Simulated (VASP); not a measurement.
Write the native input for VASP 6.6.1 that does the following.

```
Task                               : single point
Functional                         : HSE06
Potentials or basis                : VASP PAW PBE potentials, release 64 (Si)
Cutoff                             : 400 eV
k mesh                             : 6 × 6 × 6
Occupations                        : gaussian, width 0.01 eV
Spin                               : no spin polarisation
Dipole correction                  : no
Grid for exact exchange (PRECFOCK) : Normal
Further INCAR settings             : ALGO = Normal; EDIFF = 1e-06; NBANDS = 11
Share of exact exchange            : 0.25
Screening parameter                : 0.2079 1/Å
```

Crystal: Si.

```
CELL_PARAMETERS angstrom
0.02722 2.74934 2.74934
2.74934 0.02722 2.74934
2.74934 2.74934 0.02722
ATOMIC_POSITIONS crystal
Si 0.00058 0.00058 0.00058
Si 0.24942 0.24942 0.24942
```

This cell differs from its parent crystal: strain along [111] +1.5%.

These files were run (other wordings do the same):

POSCAR

```
Si
1.0
    0.0272211890      2.7493400848      2.7493400848
    2.7493400848      0.0272211890      2.7493400848
    2.7493400848      2.7493400848      0.0272211890
Si
2
Direct
    0.0005776340      0.0005776340      0.0005776340
    0.2494223660      0.2494223660      0.2494223660
```

INCAR.step1

```
SYSTEM = Si
PREC = Accurate
ENCUT = 400
EDIFF = 1E-5
ISMEAR = 0
SIGMA = 0.01
LREAL = .False.
LASPH = .True.
NELM = 120
ALGO = Normal
ISIF = 2
LWAVE = .True.
LCHARG = .False.
NBANDS = 11
GGA = PE
GGA_COMPAT = .False.
```

INCAR.step2

```
SYSTEM = Si
PREC = Accurate
ENCUT = 400
EDIFF = 1E-6
ISMEAR = 0
SIGMA = 0.01
LREAL = .False.
LASPH = .True.
NELM = 120
ALGO = Normal
ISIF = 2
LWAVE = .False.
LCHARG = .False.
GGA = PE
LHFCALC = .True.
HFSCREEN = 0.2079
PRECFOCK = Normal
NBANDS = 11
ISTART = 1
GGA_COMPAT = .False.
```

KPOINTS

```
regular mesh
0
Gamma
  6 6 6
  0 0 0
```

Potentials or basis: VASP PAW PBE potentials, release 64 (Si).

Command:

```console
$ cat potpaw_PBE.64/Si/POTCAR > POTCAR
$ cp INCAR.step1 INCAR
$ mpirun -np 1 vasp_std > vasp.out
$ cp INCAR.step2 INCAR
$ mpirun -np 1 vasp_std > vasp.out
```

Results of the run:

```yaml
Pressure: -1.9 GPa
Band_gap_on_the_k_mesh: 1.22 eV (least direct gap 3.11 eV)
```

Caveat: the cell differs from its parent crystal (strain along [111] +1.5%); the PAW data sets were made with another functional, which shifts forces and pressure a little.

It took 13 min on 1 thread of Oxide Virtual Turin-like Processor, on a shared host, peak memory 0.22 GiB.
